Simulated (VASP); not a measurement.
A run of VASP 6.6.1:

The input INCAR:

```
SYSTEM = Ga16CuN16
  PREC = Accurate
  ENCUT = 520
  EDIFF = 1E-6
  ISMEAR = -1
  SIGMA = 0.01
  LREAL = Auto
  LASPH = .TRUE.
  NELM = 120
  ALGO = Normal
  ISIF = 2
  LWAVE = .FALSE.
  LCHARG = .FALSE.
  GGA = PE
  NELECT = 298.0
  NBANDS = 172
  GGA_COMPAT = .FALSE.
  ISYM = -1
```

KPOINTS

```
explicit points
1
Reciprocal
  0.25000000   0.25000000   0.25000000 1
```

File POSCAR:

```
Ga16CuN16
1.0
    6.4372426900      0.0000000000      0.0000000000
   -3.2186213500      5.5748157000      0.0000000000
    0.0000000000      0.0000000000     10.4870679900
Ga N Cu
16 16 1
Direct
    0.3506924441      0.1732839347      0.2573010876
    0.1665951553      0.3351215718      0.4995743334
    0.3349540207      0.1659950839      0.7463169885
    0.1705528384      0.3439189927      0.9890292511
    0.3346388442      0.6660539469      0.2519990337
    0.1661838706      0.8344460607      0.4997186063
    0.3348581495      0.6658724162      0.7411014220
    0.1710032476      0.8294067910      0.9890675840
    0.8271932936      0.1737178504      0.2575503470
    0.6660121010      0.3346394034      0.5037854246
    0.8346676163      0.1659943664      0.7460502790
    0.6662437040      0.3342680907      0.9968300015
    0.8277571249      0.6506023150      0.2572474025
    0.6655763468      0.8342641713      0.4995338073
    0.8346761405      0.6657986918      0.7463453090
    0.6567182187      0.8301469051      0.9892799408
    0.3348473560      0.1685422533      0.4407620895
    0.1733816519      0.3409431096      0.1881087261
    0.3355235802      0.1689539261      0.9354820632
    0.1673860038      0.3317297108      0.6867695534
    0.3329502907      0.6679216319      0.4386711333
    0.1717156853      0.8295926267      0.1884773706
    0.3332156446      0.6675799166      0.9302520980
    0.1674307559      0.8333491635      0.6870067980
    0.8325436024      0.1686489833      0.4409439325
    0.6685417367      0.3326667822      0.1860274961
    0.8320442604      0.1687454888      0.9348322152
    0.6678808541      0.3329444595      0.6888086362
    0.8322596764      0.6661294651      0.4407417788
    0.6596860502      0.8274490581      0.1880041211
    0.8316308387      0.6652169685      0.9355429000
    0.6690024740      0.8333453965      0.6867345579
    0.0002516021      0.0012954688      0.1259777281
```

Potentials or basis: VASP PAW PBE potentials, release 64 (Ga_d, N, Cu).

The run is started by

```sh
$ cat potpaw_PBE.64/Ga_d/POTCAR potpaw_PBE.64/N/POTCAR potpaw_PBE.64/Cu/POTCAR > POTCAR
$ mpirun -np 1 vasp_std > vasp.out
```

Hardware: 1 thread of Intel(R) Xeon(R) Platinum 8488C (Sapphire Rapids), on a shared host.

Task: How long does it take, and how much memory?

Result: Wall time 3.7 min on 1 thread of Intel(R) Xeon(R) Platinum 8488C (Sapphire Rapids) (shared host), peak memory 0.45 GiB. Counts: scf iterations 20, k points 1.
